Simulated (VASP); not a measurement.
Input of a VASP 6.6.1 run:

The input INCAR:

```
SYSTEM = TiS2
ALGO = Normal ; EDIFF = 1E-6
ENCUT = 500 ; GGA_COMPAT = .False.
ISIF = 2 ; ISMEAR = -1
LASPH = .True. ; LCHARG = .False.
LREAL = .False. ; LWAVE = .False.
NBANDS = 19 ; NELM = 120
PREC = Accurate ; SIGMA = 0.05
```

Contents of KPOINTS:

```
k-points
0
Gamma
  9 9 5
  0 0 0
```

The input POSCAR:

```
TiS2
1.0
    3.3890999812      0.0000000000      0.0000000000
   -1.6945499906      2.9350466796      0.0000000000
    0.0000000000      0.0000000000      5.6567773718
Ti S
1 2
Direct
    0.0000000000      0.0000000000      0.0000000000
    0.6666666667      0.3333333333      0.7500000000
    0.3333333333      0.6666666667      0.2500000000
```

Potentials or basis: VASP PAW LDA potentials, release 64 (Ti_sv, S).

Run with:

```sh
$ cat potpaw_LDA.64/Ti_sv/POTCAR potpaw_LDA.64/S/POTCAR > POTCAR
$ mpirun -np 1 vasp_std > vasp.out
```

(1) What does it give for the largest force?

(2) Predict the pressure.

(3) Estimate the band gap on the k mesh.

## Answers

(1) 0.194 eV/Å.

(2) -4.4 GPa.

(3) zero (band 12 reaches 5.61 eV, above the bottom of band 13 at 5.37 eV).

The LDA single point behind this (3 atoms in its input) needed 52 s (wall time) on one MPI rank of Intel Xeon 6975P-C. The host was shared with other jobs.
